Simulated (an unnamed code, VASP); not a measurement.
Two plane-wave programs on GaN

```
Ga N
1.0
     0.00000    2.25350    2.25350
     2.25350    0.00000    2.25350
     2.25350    2.25350    0.00000
Ga N
1 1
Direct
  0.99039 0.99039 0.99039
  0.75000 0.75000 0.75000
```

Change from the starting cell: all Ga atoms moved +0.075 Å, as atom 1 towards its neighbour atom 2 (N) at 1.952 Å.

Alike in both runs: task single point; functional r2SCAN; k mesh 10 × 10 × 10; occupations gaussian, width 0.2 eV; no spin polarisation.

```csv
,VASP,unnamed code
version,VASP 6.6.1,unnamed code
potentials or method,"VASP PAW PBE potentials, release 64 (Ga_d, N_h)","scalar-relativistic, plane waves, PAW"
plane-wave cutoff (eV),1460,500
valence electrons in the cell,18,18
```

|  | VASP | unnamed code | unnamed code less VASP |
| --- | --- | --- | --- |
| gap on the k mesh at the Fermi level (eV) | 2.04 | 2.04 | +0.007 |
| least direct gap on the mesh (eV) | 2.04 | 2.04 | +0.007 |
| pressure (GPa) | 0.6 | -0.5 | -1.09 |
| traceless stress, the component that is largest in VASP (GPa) | 3.10 | 3.01 | -0.097 |
| rms of the force components (eV/Å) | 0.665 | 0.656 | -0.0091 |

VASP's potentials were made for PBE, not for r2SCAN. Atom by atom the forces differ by 0.009 eV/Å (rms over components). The functional is the same, so the differences come from potentials, cutoffs and numerics.

Run times:

- unnamed code: 4.6 s of wall time on 1 thread of an Intel Xeon Platinum 8488C (Sapphire Rapids), started by `dft run input.yaml --threads 1 --pin off --max-ram 2560MiB --backend cpu --events-out ev --progress --plain --runs-dir out`.

Each time is that of a single run on a shared host, so it is rough. A time includes anything else that the run computed. The unnamed code was a development build.
